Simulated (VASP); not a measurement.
Runs of VASP 6.6.1 on BaO. The structure is that of space group Fm-3m (No. 225), or close to it. The cells are those of the table. 

```tsv
task	cell	k mesh	smearing	gap on the mesh (eV)	pressure (GPa)
single point	a = 3.882 Å, angles 60.0°, 2 atoms	10 × 10 × 10	gaussian 0.02 eV	1.77	1.8
single point	a = 3.882 Å, angles 60.0°, 2 atoms	10 × 10 × 10	gaussian 0.01 eV	1.77	1.8
relaxation of cell and atoms	relaxed from a = 3.917 Å, angles 60.0°, 2 atoms	10 × 10 × 10	gaussian 0.02 eV	1.86	0.0
single point	a = 3.917 Å, angles 60.0°, 2 atoms	6 × 6 × 6	gaussian 0.1 eV	(a)	-0.3
```

Alike in all rows: level PBEsol; potentials or basis VASP PAW PBE potentials, release 64 (Ba_sv, O); no spin polarisation; cutoff (eV) 600.

Question: Fill in the values left out.

Answer: (a) 1.87.

Caveats: the PAW data sets were made with another functional, which shifts forces and pressure a little; spin-orbit coupling is left out, which moves the levels of the heavy elements.

A k mesh can miss the band edges, and the runs leave out spin-orbit coupling on Ba.

Wall times with 2 atoms in the input: PBEsol single point (3 runs), 8.9 to 18 s each; PBEsol cell relaxation, 45 s. They ran on one MPI rank of Intel Xeon Platinum 8259CL (Skylake/Cascade Lake). Each time covers all that its run computed. The hosts were shared with other jobs, which can slow a run.
